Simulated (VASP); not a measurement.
Crystal: Zn.

```
CELL_PARAMETERS angstrom
2.00552 1.15789 1.11328
-2.00552 1.15789 1.11328
0.00000 -2.31577 1.11328
ATOMIC_POSITIONS crystal
Zn 0.50000 0.50000 0.50000
```

* Program: VASP 6.6.1
* Task: relaxation of cell and atoms
* Functional: PBEsol
* Potentials or basis: VASP PAW PBE potentials, release 64 (Zn)
* Cutoff: 600 eV
* k mesh: 9 × 9 × 9
* Occupations: gaussian, width 0.1 eV
* Spin: no spin polarisation

At the start: pressure -0.0 GPa; volume 15.51 Å³/atom.

Problem. How do energy, volume and symmetry change on relaxing?

Solution. Over 9 steps the energy falls by 61.4 meV/atom and the volume is 14.75 Å³/atom (-4.9 %); space group R-3m (No. 166, to 0.1 Å) before and after.

The path:
```csv
step,energy change (eV),largest force (eV/Å),pressure (GPa),volume (Å³)
1,0.0000,0.0000,-0.05,15.51
2,-0.0315,0.0000,-1.12,15.49
3,-0.0441,0.0000,-2.06,15.46
4,-0.0539,0.0000,-3.16,15.36
5,-0.0542,0.0000,-2.96,15.41
6,-0.0553,0.0000,-3.07,15.39
7,-0.0592,0.0000,1.03,14.54
8,-0.0608,0.0000,-0.46,14.83
9,-0.0614,0.0000,0.10,14.75
```

Final structure:
```xyz
1
Lattice="2.0664 1.1930 0.9971 -2.0664 1.1930 0.9971 0.0000 -2.3861 0.9971" Properties=species:S:1:pos:R:3 pbc="T T T"
Zn    0.0000    0.0000    1.4956
```

Caveat: the PAW data sets were made with another functional, which shifts forces and pressure a little.

Timing: the PBEsol cell relaxation behind this took 48 s (wall time) on one MPI rank of AMD EPYC 9R45 (Zen 5). Command: `mpirun -np 1 vasp_std > vasp.out`. The host was shared with other jobs.
